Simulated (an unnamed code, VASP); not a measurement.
## Two plane-wave programs on CuO2

Contents of INCAR:

```
ALGO = Normal
EDIFF = 1E-6
ENCUT = 520
GGA = PE
ISIF = 2
ISMEAR = 0
ISPIN = 2
LASPH = T
LCHARG = F
LMAXMIX = 4
LORBIT = 11
LREAL = F
LWAVE = F
MAGMOM = 1 1 0 0 0 0
NBANDS = 36
NELM = 150
PREC = Accurate
SIGMA = 0.1
```

File KPOINTS:

```
k-points
0
Gamma
  6 6 4
```

File POSCAR:

```
CuO2
1.0
    1.4126150000     -5.2107470000      0.0000000000
    1.4126150000      5.2107470000      0.0000000000
    0.0000000000      0.0000000000      4.3434240000
Cu O
2 4
Direct
    0.8327470000      0.1672530000      0.2500000000
    0.1672530000      0.8327470000      0.7500000000
    0.4485140000      0.5514860000      0.2500000000
    0.5514860000      0.4485140000      0.7500000000
    0.2110300000      0.7889700000      0.2500000000
    0.7889700000      0.2110300000      0.7500000000
```

Input for the unnamed code:

```yaml
crystal:
  lattice:
    - [1.412615, -5.210747, 0.0]
    - [1.412615, 5.210747, 0.0]
    - [0.0, 0.0, 4.343424]
  atoms:
    - { symbol: Cu, position: [0.832747, 0.167253, 0.25], spin: 1.0 }
    - { symbol: Cu, position: [0.167253, 0.832747, 0.75], spin: 1.0 }
    - { symbol: O, position: [0.448514, 0.551486, 0.25] }
    - { symbol: O, position: [0.551486, 0.448514, 0.75] }
    - { symbol: O, position: [0.21103, 0.78897, 0.25] }
    - { symbol: O, position: [0.78897, 0.21103, 0.75] }
basis:
  ecutwfc: 420
kpoints:
  mp_grid: { grid: [6, 6, 4] }
hamiltonian:
  xc: pbe
scf:
  occupations: { method: gaussian, width: 0.1 }
  lower_state_search: "off"
output:
  forces: true
  stress: true
  eigenvalues: true
  populations: true
magnetization:
  spin_polarized: true
```

Alike in both runs: task single point; functional PBE; k mesh 6 × 6 × 4; occupations gaussian, width 0.1 eV; collinear spin.

|  | VASP | unnamed code |
| --- | --- | --- |
| version | VASP 6.6.1 | unnamed code |
| potentials or method | VASP PAW PBE potentials, release 64 (Cu, O) | scalar-relativistic, plane waves, PAW |
| plane-wave cutoff (eV) | 520 | 420 |
| valence electrons in the cell | 46 | 62 |

```tsv
	VASP	unnamed code	unnamed code less VASP
gap on the k mesh at the Fermi level (eV)	none	none	-
pressure (GPa)	-0.3	-1.2	-0.95
traceless stress, the component that is largest in VASP (GPa)	0.26	0.07	-0.187
rms of the force components (eV/Å)	0.063	0.114	+0.0508
net moment per atom (μB)	0.18	0.17	-0.007
size of the moment on the site where the two differ most (μB)	0.07	0.07	-0.007
```

Site moments also hang on the region over which each program counts them. Atom by atom the forces differ by 0.059 eV/Å (rms over components). A gap of «none» marks a metal or a gap that the smearing closes. The functional is the same, so the differences come from potentials, cutoffs and numerics. VASP's potentials hold 46 valence electrons a cell and the unnamed code's 62, so a difference there can come from the potentials and not from the codes.

The k mesh is coarse, so the values compare programs but aren't converged.

How long it took:

|  | unnamed code | VASP |
| --- | --- | --- |
| wall time | 54 s | not given |
| run on | 1 thread | 1 core |
| processor | Intel Xeon at 2.5 GHz (Skylake/Cascade Lake) | Intel Xeon Platinum 8259CL (Skylake/Cascade Lake) |
| launch command | `dft run input.yaml --threads 1 --pin off --max-ram 2560MiB --backend cpu --events-out ev --progress --plain --runs-dir out` | `mpirun -np 1 vasp_std > vasp.out` |

Each run was timed once on a shared host, so it is rough. A time includes anything else that the run computed. The unnamed code was a development build.
